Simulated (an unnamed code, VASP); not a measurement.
## One calculation of Rb2ZnGaC6N6, two programs

INCAR

```
SYSTEM = Rb2ZnGaC6N6
PREC = Accurate
ENCUT = 600
EDIFF = 1E-7
ISMEAR = 0
SIGMA = 0.1
LREAL = Auto
LASPH = .TRUE.
NELM = 80
ALGO = Normal
ISIF = 3
LWAVE = .FALSE.
LCHARG = .FALSE.
GGA = PE
IBRION = 2
NSW = 100
EDIFFG = -0.01
```

Contents of KPOINTS:

```
regular mesh
0
G
  6 6 6
  0 0 0
```

POSCAR

```
Rb2ZnGaC6N6
1.0
    0.0000000000      5.4119326295      5.4119326295
    5.4119326295      0.0000000000      5.4119326295
    5.4119326295      5.4119326295      0.0000000000
Rb Zn Ga C N
2 1 1 6 6
Direct
    0.2500000000      0.2500000000      0.2500000000
    0.7500000000      0.7500000000      0.7500000000
    0.0000000000      0.0000000000      0.0000000000
    0.5000000000      0.5000000000      0.5000000000
    0.7960462506      0.2039537494      0.2039537494
    0.2039537494      0.7960462506      0.2039537494
    0.2039537494      0.2039537494      0.7960462506
    0.2039537494      0.7960462506      0.7960462506
    0.7960462506      0.2039537494      0.7960462506
    0.7960462506      0.7960462506      0.2039537494
    0.6869833860      0.3130166140      0.3130166140
    0.3130166140      0.6869833860      0.3130166140
    0.3130166140      0.3130166140      0.6869833860
    0.3130166140      0.6869833860      0.6869833860
    0.6869833860      0.3130166140      0.6869833860
    0.6869833860      0.6869833860      0.3130166140
```

Input for the unnamed code:

```yaml
crystal:
  lattice:
    - [0.0, 5.4119326295, 5.4119326295]
    - [5.4119326295, 0.0, 5.4119326295]
    - [5.4119326295, 5.4119326295, 0.0]
  atoms:
    - { symbol: Rb, position: [0.25, 0.25, 0.25] }
    - { symbol: Rb, position: [0.75, 0.75, 0.75] }
    - { symbol: Zn, position: [0.0, 0.0, 0.0] }
    - { symbol: Ga, position: [0.5, 0.5, 0.5] }
    - { symbol: C, position: [0.7960462506, 0.2039537494, 0.2039537494] }
    - { symbol: C, position: [0.2039537494, 0.7960462506, 0.2039537494] }
    - { symbol: C, position: [0.2039537494, 0.2039537494, 0.7960462506] }
    - { symbol: C, position: [0.2039537494, 0.7960462506, 0.7960462506] }
    - { symbol: C, position: [0.7960462506, 0.2039537494, 0.7960462506] }
    - { symbol: C, position: [0.7960462506, 0.7960462506, 0.2039537494] }
    - { symbol: "N", position: [0.686983386, 0.313016614, 0.313016614] }
    - { symbol: "N", position: [0.313016614, 0.686983386, 0.313016614] }
    - { symbol: "N", position: [0.313016614, 0.313016614, 0.686983386] }
    - { symbol: "N", position: [0.313016614, 0.686983386, 0.686983386] }
    - { symbol: "N", position: [0.686983386, 0.313016614, 0.686983386] }
    - { symbol: "N", position: [0.686983386, 0.686983386, 0.313016614] }
basis:
  ecutwfc: 420
kpoints:
  mp_grid: { grid: [6, 6, 6] }
hamiltonian:
  xc: pbe
scf:
  occupations: { method: gaussian, width: 0.1 }
output:
  forces: true
  stress: true
  eigenvalues: true
relax:
  adjacent_minimum: "off"
  f_tol: 0.01
  max_steps: 80
  cell: { stress_tol: 0.05 }
```

Alike in both runs: task relaxation of cell and atoms; functional PBE; k mesh 6 × 6 × 6; occupations gaussian, width 0.1 eV; no spin polarisation.

|  | VASP | unnamed code |
| --- | --- | --- |
| version | VASP 6.6.1 | unnamed code |
| potentials or method | VASP PAW PBE potentials, release 64 (Rb_sv, Zn, Ga_d, C, N) | scalar-relativistic, plane waves, PAW |
| plane-wave cutoff (eV) | 600 | 420 |
| valence electrons in the cell | 97 | 97 |

The unnamed code gave:

```
gap on the k mesh at the Fermi level, each at its own relaxed structure (eV)  : none
relaxed volume (Å³/atom)                                                      : 19.89
relaxed length of the cell vector where the two differ most in proportion (Å) : 7.663
```

Question: Estimate VASP's values.

Answer: gap on the k mesh at the Fermi level, each at its own relaxed structure (eV): none; relaxed volume (Å³/atom): 19.86; relaxed length of the cell vector where the two differ most in proportion (Å): 7.659.

A gap of «none» marks a metal or a gap that the smearing closes.

Noted on VASP's run: the standard files for N, O and F lose accuracy on very short bonds.

How long it took:

|  | unnamed code | VASP |
| --- | --- | --- |
| wall time | 90 s | not given |
| run on | 1 thread | 1 core |
| processor | Intel Xeon Platinum 8375C (Ice Lake) | Intel Xeon 8259CL |
| launch command | `dft run input.yaml --threads 1 --pin off --max-ram 2560MiB --backend cpu --events-out ev --progress --plain --runs-dir out` | `mpirun -np 1 vasp_std > vasp.out` |

Each run was timed once on a host shared with other jobs, which can slow it. The unnamed code's time covers its whole relaxation, of 5 steps. The unnamed code was a development build.
